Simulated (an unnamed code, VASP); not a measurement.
# One calculation of Nb2N, two programs

```
Nb N
1.0
     3.05300    0.00000    0.00000
    -1.52650    2.64398    0.00000
     0.00000    0.00000   30.00000
Nb N
2 1
Cartesian
  0.0000 1.7627 16.1910
  1.5265 0.8813 13.8090
  0.0000 0.0000 15.0000
```

Alike in both runs: task single point; functional PBE; dispersion D3(BJ); k mesh 15 × 15 × 1; occupations gaussian, width 0.1 eV; no spin polarisation.

|  | VASP | unnamed code |
| --- | --- | --- |
| version | VASP 6.6.1 | unnamed code |
| potentials or method | VASP PAW PBE potentials, release 64 (Nb_sv, N), cutoff 520 eV | scalar-relativistic, plane waves, PAW |
| valence electrons in the cell | 31 | 31 |

```csv
,VASP,unnamed code,unnamed code less VASP
gap on the k mesh at the Fermi level (eV),none,none,-
rms of the force components (eV/Å),0.192,0.182,-0.0099
"work function, face that differs most (eV)",4.72,4.72,-0.003
```

Atom by atom the forces differ by 0.010 eV/Å (rms over components). A gap of «none» marks a metal or a gap that the smearing closes.

Time and hardware:

|  | VASP | unnamed code |
| --- | --- | --- |
| wall time | not given | 7.1 s |
| run on | 1 core | 1 thread |
| processor | Intel Xeon 8259CL | Arm Neoverse V2 |
| launch command | `mpirun -np 1 vasp_std > vasp.out` | `dft run input.yaml --threads 1 --pin off --max-ram 3072MiB --backend cpu --events-out ev --progress --plain --runs-dir out` |

Each time is that of a single run on a host shared with other jobs, which can slow it. A time includes anything else that the run computed. The unnamed code was a development build.
